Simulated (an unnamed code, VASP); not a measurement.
One calculation of Au, two programs

INCAR

```
SYSTEM = Au
PREC = Accurate ; ENCUT = 520
EDIFF = 1E-6 ; ISMEAR = -1
SIGMA = 0.1 ; LREAL = .False.
LASPH = .True. ; NELM = 100
ALGO = Normal ; ISIF = 2
LWAVE = .False. ; LCHARG = .False.
GGA = CA ; NBANDS = 12
```

Contents of KPOINTS:

```
Automatic mesh
0
Gamma
  22 22 22
  0 0 0
```

The input POSCAR:

```
Au
1.0
    0.0000000000      2.1008439325      2.1008439325
    2.1008439325      0.0000000000      2.1008439325
    2.1008439325      2.1008439325      0.0000000000
Au
1
Direct
    0.0000000000      0.0000000000      0.0000000000
```

Input for the unnamed code:

```yaml
crystal:
  lattice:
    - [0.0, 2.1008439325, 2.1008439325]
    - [2.1008439325, 0.0, 2.1008439325]
    - [2.1008439325, 2.1008439325, 0.0]
  atoms:
    - { symbol: Au, position: [0.0, 0.0, 0.0] }
hamiltonian:
  xc: lda
  pseudopotentials:
    kind: paw
    paw:
      Au: "pseudopotentials/Au.paw"
basis:
  ecutwfc: 420
  fft_grid_basis: typed
kpoints:
  mp_grid: { grid: [22, 22, 22], shift: [0, 0, 0] }
magnetization:
  spin_polarized: false
scf:
  occupations: { method: fermi_dirac, width: 0.1 }
output:
  stress: true
```

Alike in both runs: task single point; functional LDA; k mesh 22 × 22 × 22; occupations fermi-dirac, width 0.1 eV; no spin polarisation.

|  | VASP | unnamed code |
| --- | --- | --- |
| version | VASP 6.6.1 | unnamed code |
| potentials or method | VASP PAW LDA potentials, release 64 (Au), cutoff 520 eV | plane waves (420 eV) with PAW, scalar-relativistic |
| valence electrons in the cell | 11 | 19 |

|  | VASP | unnamed code | unnamed code less VASP |
| --- | --- | --- | --- |
| pressure (GPa) | -15.4 | -15.7 | -0.35 |

LDA's correlation is that of Perdew and Zunger in VASP and of Perdew and Wang (1992) in the unnamed code. VASP's potentials hold 11 valence electrons a cell and the unnamed code's 19, so a difference there can come from the potentials and not from the codes.

Spin-orbit coupling is off throughout.
